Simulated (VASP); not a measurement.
# MgO (P3m1) in VASP: further runs

The runs below take MgO through single point, with LDA.

All numbers are computed with VASP 6.6.1; they aren't measurements. Logs are shortened: lines on timing, memory, paths and dates and some standing lists are left out, and cuts for length are marked.

**1. The cell of the first run**

Symmetry: P3m1, No. 156, trigonal system. The conventional cell has a = 3.020 Å, b = 3.020 Å, c = 15.543 Å, α = 90.00°, β = 90.00°, γ = 120.00°. Within 2.8 Å of Mg (site symmetry 3m) lie 6 O at 2.14 to 2.64 Å. Mg (site symmetry 3m) has 6 O at 2.14 Å within 2.8 Å. Mg (site symmetry 3m) has 6 O at 2.14 Å within 2.8 Å. Within 2.8 Å of Mg (site symmetry 3m) lie 6 O at 2.14 Å. Within 2.8 Å of Mg (site symmetry 3m) lie 6 O at 2.14 Å. Mg (site symmetry 3m) has 6 O at 2.14 Å within 2.8 Å. O (site symmetry 3m) has 6 Mg at 2.14 Å within 2.8 Å. O (site symmetry 3m) has 6 Mg at 2.14 Å within 2.8 Å.

**2. Single point, LDA (the distance across one plane changed)**

Contents of INCAR:

```
SYSTEM = MgO
  ALGO = Normal
  EDIFF = 1E-6
  ENCUT = 840
  GGA_COMPAT = .FALSE.
  ISIF = 2
  ISMEAR = 0
  LASPH = .TRUE.
  LCHARG = .TRUE.
  LELF = .TRUE.
  LREAL = .FALSE.
  LVHAR = .TRUE.
  LWAVE = .FALSE.
  NBANDS = 60
  NELM = 120
  PREC = Accurate
  SIGMA = 0.05
```

Contents of KPOINTS:

```
k-points
0
G
  9 9 2
  0 0 0
```

Contents of POSCAR:

```
MgO
1.0
    2.1351500000     -2.1351500000      0.0000000000
    2.1351500000      0.0000000000     -2.1351500000
    8.9736127019      8.9736127019      8.9736127019
Mg O
6 6
Direct
    0.6666666667      0.6666666667      0.0396560834
    0.0000000000      0.0000000000      0.8327777505
    0.3333333333      0.3333333333      0.1982804168
    0.6666666667      0.6666666667      0.5155290837
    0.0000000000      0.0000000000      0.3569047502
    0.3333333333      0.3333333333      0.6741534171
    0.6666666667      0.6666666667      0.2775925835
    0.0000000000      0.0000000000      0.1189682501
    0.3333333333      0.3333333333      0.4362169169
    0.6666666667      0.6666666667      0.7534655838
    1.0000000000      1.0000000000      0.5948412504
    0.3333333333      0.3333333333      0.9120899172
```

Potentials or basis: VASP PAW LDA potentials, release 64 (Mg_sv, O).

Command:

```
$ cat potpaw_LDA.64/Mg_sv/POTCAR potpaw_LDA.64/O/POTCAR > POTCAR
$ mpirun -np 1 vasp_std > vasp.out
```

OUTCAR:

```text
SYSTEM = MgO
   EDIFF = 1E-6
   ENCUT = 840
   ISIF = 2
   ISMEAR = 0
   LASPH = .TRUE.
   LREAL = .FALSE.
   NELM = 120
   PREC = Accurate

 ion  position               nearest neighbor table
   1  0.667  0.667  0.040-
   2  0.000  0.000  0.833-
   3  0.333  0.333  0.198-
   4  0.667  0.667  0.516-
   5  0.000  0.000  0.357-
   6  0.333  0.333  0.674-
   7  0.667  0.667  0.278-
   8  0.000  0.000  0.119-
   9  0.333  0.333  0.436-
  10  0.667  0.667  0.753-
  11  0.000  0.000  0.595-
  12  0.333  0.333  0.912-

  LATTYP: Found a hexagonal cell.
 ALAT       =     3.0195580877
 C/A-ratio  =     5.1473602016

  Lattice vectors:

 A1 = (  -2.1351500000,   0.0000000000,   2.1351500000)
 A2 = (   2.1351500000,  -2.1351500000,   0.0000000000)
 A3 = (   8.9736127019,   8.9736127019,   8.9736127019)

Analysis of symmetry for initial positions (statically):
=====================================================================
 Subroutine PRICEL returns:
 Original cell was already a primitive cell.

 Routine SETGRP: Setting up the symmetry group for a
 hexagonal supercell.

 Subroutine GETGRP returns: Found  6 space group operations
 (whereof  6 operations were pure point group operations)
 out of a pool of 24 trial point group operations.

The static configuration has the point symmetry C_3v.

Analysis of symmetry for dynamics (positions and initial velocities):
=====================================================================
 Subroutine PRICEL returns:
 Original cell was already a primitive cell.

 Routine SETGRP: Setting up the symmetry group for a
 hexagonal supercell.

 Subroutine GETGRP returns: Found  6 space group operations
 (whereof  6 operations were pure point group operations)
 out of a pool of 24 trial point group operations.

The dynamic configuration has the point symmetry C_3v.

 Subroutine INISYM returns: Found  6 space group operations
 (whereof  6 operations are pure point group operations),
 and found     1 'primitive' translations

----------------------------------------------------------------------------------------

                                     Primitive cell

  volume of cell :     122.7285

  direct lattice vectors                    reciprocal lattice vectors
     2.135150000 -2.135150000  0.000000000     0.156117057 -0.312234113  0.156117057
     2.135150000  0.000000000 -2.135150000     0.156117057  0.156117057 -0.312234113
     8.973612702  8.973612702  8.973612702     0.037145946  0.037145946  0.037145946

  length of vectors
     3.019558088  3.019558088 15.542753127     0.382407129  0.382407129  0.064338666

  position of ions in fractional coordinates (direct lattice)
     0.666666667  0.666666667  0.039656083
     0.000000000  0.000000000  0.832777751
     0.333333333  0.333333333  0.198280417
     0.666666667  0.666666667  0.515529084
     0.000000000  0.000000000  0.356904750
     0.333333333  0.333333333  0.674153417
     0.666666667  0.666666667  0.277592584
     0.000000000  0.000000000  0.118968250
     0.333333333  0.333333333  0.436216917
     0.666666667  0.666666667  0.753465584
     0.000000000  0.000000000  0.594841250
     0.333333333  0.333333333  0.912089917

  ion indices of the primitive-cell ions
   primitive index   ion index
                 1           1
                 2           2
                 3           3
                 4           4
                 5           5
                 6           6
                 7           7
                 8           8
                 9           9
                10          10
                11          11
                12          12

----------------------------------------------------------------------------------------

 KPOINTS: k-points

Automatic generation of k-mesh.
 Grid dimensions read from file:
 generate k-points for:    9    9    2

 Generating k-lattice:

  Cartesian coordinates                     Fractional coordinates (reciprocal lattice)
     0.017346340 -0.034692679  0.017346340     0.111111111  0.000000000  0.000000000
     0.017346340  0.017346340 -0.034692679     0.000000000  0.111111111  0.000000000
     0.018572973  0.018572973  0.018572973     0.000000000  0.000000000  0.500000000

  Length of vectors
     0.042489681  0.042489681  0.032169333

  Shift w.r.t. Gamma in fractional coordinates (k-lattice)
     0.000000000  0.000000000  0.000000000

 Subroutine IBZKPT returns following result:
 ===========================================

 Found     24 irreducible k-points:

 Following reciprocal coordinates:
            Coordinates               Weight
  0.000000  0.000000  0.000000      1.000000
  0.111111  0.000000  0.000000      6.000000
  0.222222  0.000000  0.000000      6.000000
  0.333333  0.000000  0.000000      6.000000
  0.444444  0.000000  0.000000      6.000000
  0.222222  0.111111 -0.000000      6.000000
[... 16 lines left out ...]
 -0.444444  0.222222  0.500000     12.000000
 -0.333333  0.333333  0.500000      2.000000
   k-points           NKPTS =     24   k-points in BZ     NKDIM =     24   number of bands    NBANDS=     60
   number of dos      NEDOS =    301   number of ions     NIONS =     12
   total plane-waves  NPLWV = 135000
   dimension x,y,z NGX =    30 NGY =   30 NGZ =  150
   dimension x,y,z NGXF=    60 NGYF=   60 NGZF=  300
   ions per type =               6   6
   NGX,Y,Z   is equivalent  to a cutoff of  16.52, 16.52, 16.04 a.u.
   NGXF,Y,Z  is equivalent  to a cutoff of  33.03, 33.03, 32.09 a.u.
 SYSTEM =  MgO
   PREC   = accura    normal or accurate (medium, high low for compatibility)
   ISTART =      0    job   : 0-new  1-cont  2-samecut
   ICHARG =      2    charge: 1-file 2-atom 10-const
   ISPIN  =      1    spin polarized calculation?
   LNONCOLLINEAR =      F non collinear calculations
   LSORBIT =      F    spin-orbit coupling
   LASPH  =      T    aspherical Exc in radial PAW
   ENCUT  =  840.0 eV  61.74 Ry    7.86 a.u.   7.14  7.14 36.73*2*pi/ulx,y,z
   NELM   =    120;   NELMIN=  2; NELMDL= -5     # of ELM steps
   EDIFF  = 0.1E-05   stopping-criterion for ELM
   LREAL  =      F    real-space projection
   EDIFFG = 0.1E-04   stopping-criterion for IOM
   NSW    =      0    number of steps for IOM
   IBRION =     -1    ionic relax: 0-MD 1-quasi-New 2-CG
   NFREE  =      0    steps in history (QN), initial steepest desc. (CG)
   ISIF   =      2    stress and relaxation
   ISYM   =      2    0-nonsym 1-usesym 2-fastsym
   POTIM  = 0.5000    time-step for ionic-motion
   TEBEG  =    0.0;   TEEND  =   0.0 temperature during run
   PSTRESS=    0.0 pullay stress
   NELECT =      96.0000    total number of electrons
   NUPDOWN=      -1.0000    fix difference up-down
   EMIN   =  10.00;   EMAX   =-10.00  energy-range for DOS
   EFERMI =   0.00;   METHOD = LEGACY
   ISMEAR =     0;   SIGMA  =   0.05  broadening in eV -4-tet -1-fermi 0-gaus
   EFERMI_NEDOS =   21; number of points for ismear=-14 and -15
   IALGO  =     38    algorithm
   IMIX   =      4    mixing-type and parameters
     AMIX     =   0.40;   BMIX     =  1.00
     AMIX_MAG =   1.60;   BMIX_MAG =  1.00
  volume/ion in A,a.u.               =      10.23        69.02
  Fermi-wavevector in a.u.,A,eV,Ry     =   1.508401  2.850464 30.956973  2.275273
  Thomas-Fermi vector in A             =   2.618860
   LORBIT       =      0    0 simple, 1 ext, 2 COOP (PROOUT), +10 PAW based schemes
   GGA     = CA    functional components
   LHFCALC =     F    Hartree Fock is set to
   AEXX    =    0.0000 exact exchange contribution
   IVDW    =     0    specifies the selected vdW correction
   LEPSILON=     F    determine dielectric tensor
   LRPA    =     F    only Hartree local field effects (RPA)
 non-spin polarized calculation
 Gauss-broadening in eV      SIGMA  =   0.05
  energy-cutoff  :      840.00
  volume of cell :      122.73
 maximum number of plane-waves:      6849
 NGX is ok and might be reduce to    30

 number of electron      95.9999960 magnetization

 Free energy of the ion-electron system (eV)
  ---------------------------------------------------
  ext. energy  EPLUGINS =         0.00000000
  ---------------------------------------------------
  free energy    TOTEN  =       -77.02673164 eV

  energy without entropy =      -77.02673164  energy(sigma->0) =      -77.02673164

 E-fermi :   4.6047     XC(G=0): -11.4602

 val. band max:        4.3490298895   @ k =   0.0000   0.0000   0.0000
 cond. band min:       4.8317639426   @ k =   0.0000   0.0000   0.0000
 fundamental gap:      0.4827340531
 Fermi energy:         4.6046703889

 k-point     1 :       0.0000    0.0000    0.0000
  band No.  band energies     occupation
      1     -71.2595      2.00000
      2     -70.9957      2.00000
      3     -70.2707      2.00000
      4     -69.5478      2.00000
      5     -68.8216      2.00000
      6     -67.8352      2.00000
[... 52 lines left out ...]
     59      15.3186      0.00000
     60      15.8835      0.00000

 k-point     2 :       0.1111    0.0000    0.0000
  band No.  band energies     occupation
      1     -71.2589      2.00000
      2     -70.9952      2.00000
      3     -70.2701      2.00000
      4     -69.5472      2.00000
      5     -68.8210      2.00000
      6     -67.8347      2.00000
[... 52 lines left out ...]
     59      14.5834      0.00000
     60      15.2988      0.00000

 k-point     3 :       0.2222    0.0000    0.0000
  band No.  band energies     occupation
      1     -71.2575      2.00000
      2     -70.9937      2.00000
      3     -70.2686      2.00000
      4     -69.5457      2.00000
      5     -68.8195      2.00000
      6     -67.8331      2.00000
[... 1312 lines left out ...]
     59      13.1249      0.00000
     60      13.3151      0.00000

 k-point    24 :      -0.3333    0.3333    0.5000
  band No.  band energies     occupation
      1     -71.2542      2.00000
      2     -70.9901      2.00000
      3     -70.2650      2.00000
      4     -69.5421      2.00000
      5     -68.8159      2.00000
      6     -67.8296      2.00000
[... 52 lines left out ...]
     59      13.0222      0.00000
     60      13.2982      0.00000

------------------------ aborting loop because EDIFF is reached ----------------------------------------

  FORCE on cell =-STRESS in cart. coord.  units (eV):
  Direction    XX          YY          ZZ          XY          YZ          ZX
  --------------------------------------------------------------------------------------
  -------------------------------------------------------------------------------------
  Total      -10.0525185    -10.0525185    -10.0525185     -3.3669462     -3.3669462     -3.3669462
  in kB     -131.2321085   -131.2321085   -131.2321085    -43.9543030    -43.9543030    -43.9543030
  external PRESSURE =    -131.2321085 kB  Pullay stress =       0.0000000 kB

 VOLUME and BASIS-vectors are now :
 -----------------------------------------------------------------------------
  energy-cutoff  :      840.00
  volume of cell :      122.73
      direct lattice vectors                 reciprocal lattice vectors
     2.135150000 -2.135150000  0.000000000     0.156117057 -0.312234113  0.156117057
     2.135150000  0.000000000 -2.135150000     0.156117057  0.156117057 -0.312234113
     8.973612702  8.973612702  8.973612702     0.037145946  0.037145946  0.037145946

 POSITION                                       TOTAL-FORCE (eV/Angst)
 -----------------------------------------------------------------------------------
      3.20273     -1.06757     -1.06757        -1.769334     -1.769334     -1.769334
      7.47302      7.47302      7.47302         1.005757      1.005757      1.005757
      3.20272      1.06758      1.06758         0.337581      0.337581      0.337581
      7.47303      3.20273      3.20273         0.338938      0.338938      0.338938
      3.20272      3.20272      3.20272         0.338975      0.338975      0.338975
      7.47302      5.33788      5.33788         0.339246      0.339246      0.339246
      5.33788      1.06757      1.06757        -0.336725     -0.336725     -0.336725
      1.06758      1.06758      1.06758        -0.315408     -0.315408     -0.315408
      5.33787      3.20272      3.20272        -0.338352     -0.338352     -0.338352
      9.60818      5.33787      5.33787        -0.353152     -0.353152     -0.353152
      5.33788      5.33788      5.33788        -0.339923     -0.339923     -0.339923
      9.60817      7.47302      7.47302         1.092399      1.092399      1.092399
 -----------------------------------------------------------------------------------
    total drift:                               -0.000064     -0.000064     -0.000064

  FREE ENERGIE OF THE ION-ELECTRON SYSTEM (eV)
  ---------------------------------------------------
  free  energy   TOTEN  =       -77.0267316425 eV

  energy  without entropy=      -77.0267316425  energy(sigma->0) =      -77.02673164
```

Run time: 3.5 min. Hardware: 1 thread of AMD EPYC 9R45 (Zen 5), shared host; peak memory 0.4 GiB.

What came out:

* Free energy: -77.0267 eV
* Pressure: -13.1 GPa
* Largest force: 3.065 eV/Å
* Band gap on the k mesh: 0.48 eV

Forces on the atoms (eV/Å):
```
Mg  -1.769 -1.769 -1.769
Mg   1.006  1.006  1.006
Mg   0.338  0.338  0.338
Mg   0.339  0.339  0.339
Mg   0.339  0.339  0.339
Mg   0.339  0.339  0.339
O   -0.337 -0.337 -0.337
O   -0.315 -0.315 -0.315
O   -0.338 -0.338 -0.338
O   -0.353 -0.353 -0.353
O   -0.340 -0.340 -0.340
O    1.092  1.092  1.092
```

Caveat: the cell differs from its parent crystal (the distance across one plane changed); the cell stands under tension; semilocal functionals underestimate gaps, and a narrow one can read as zero; forces of over 1 eV/Å act on the atoms, so gaps and moduli don't describe the material at rest.

**3. Single point, LDA (the distance across one plane changed)**

Contents of INCAR:

```
SYSTEM = MgO
PREC = Accurate
ENCUT = 840
EDIFF = 1E-6
ISMEAR = 0
SIGMA = 0.05
LREAL = .FALSE.
LASPH = .TRUE.
NELM = 120
ALGO = Normal
ISIF = 2
LWAVE = .FALSE.
LCHARG = .FALSE.
NBANDS = 60
GGA_COMPAT = .FALSE.
```

Contents of KPOINTS:

```
regular mesh
0
G
  9 9 2
  0 0 0
```

Contents of POSCAR:

```
MgO
1.0
    2.1351500000     -2.1351500000      0.0000000000
    2.1351500000      0.0000000000     -2.1351500000
   10.2726508076     10.2726508076     10.2726508076
Mg O
6 6
Direct
    0.6666666667      0.6666666667      0.0346413345
    0.0000000000      0.0000000000      0.7274680255
    0.3333333333      0.3333333333      0.1732066727
    0.6666666667      0.6666666667      0.4503373491
    0.0000000000      0.0000000000      0.3117720109
    0.3333333333      0.3333333333      0.5889026873
    0.6666666667      0.6666666667      0.2424893418
    0.0000000000      0.0000000000      0.1039240036
    0.3333333333      0.3333333333      0.3810546800
    0.6666666667      0.6666666667      0.6581853564
    1.0000000000      1.0000000000      0.5196200182
    0.3333333333      0.3333333333      0.7967506946
```

Potentials or basis: VASP PAW LDA potentials, release 64 (Mg_sv, O).

Command:

```
$ cat potpaw_LDA.64/Mg_sv/POTCAR potpaw_LDA.64/O/POTCAR > POTCAR
$ mpirun -np 1 vasp_std > vasp.out
```

Run time: 7 min. Hardware: 1 thread of Intel Xeon Platinum 8488C (Sapphire Rapids), shared host; peak memory 0.47 GiB.

The run converged. Its results:

| Quantity | Value |
| --- | --- |
| Free energy | -73.4133 eV |
| Pressure | -8.9 GPa |
| Largest force | 1.185 eV/Å |
| Band gap on the k mesh | zero (bands 48 and 49 overlap by 0.45 eV) |

Forces on the atoms (eV/Å):
```
Mg   0.028  0.028  0.028
Mg   0.684  0.684  0.684
Mg   0.409  0.409  0.409
Mg   0.356  0.356  0.356
Mg   0.354  0.354  0.354
Mg   0.357  0.357  0.357
O   -0.351 -0.351 -0.351
O   -0.115 -0.115 -0.115
O   -0.353 -0.353 -0.353
O   -0.412 -0.412 -0.412
O   -0.356 -0.356 -0.356
O   -0.600 -0.600 -0.600
```

Stress tensor (GPa, compression positive):
```
-8.93 -0.52 -0.52
-0.52 -8.93 -0.52
-0.52 -0.52 -8.93
```

Levels at points of the mesh, in eV from the Fermi level:
| k point | band 46 | band 47 | band 48 | band 49 | band 50 | band 51 |
| --- | --- | --- | --- | --- | --- | --- |
| (0.00, 0.00, 0.00) | -0.87 | -0.52 | 0.41 | 0.41 | 2.22 | 3.26 |
| (0.00, 0.00, 0.50) | -0.87 | -0.48 | 0.41 | 0.41 | 2.17 | 3.36 |

Caveat: the cell differs from its parent crystal (the distance across one plane changed); the cell stands under tension; semilocal functionals underestimate gaps, and a narrow one can read as zero; forces of over 1 eV/Å act on the atoms, so gaps and moduli don't describe the material at rest.

(Part 1 of 2 ends here.)

The gap in the log of VASP goes by the Fermi energy; the results here count the filled bands.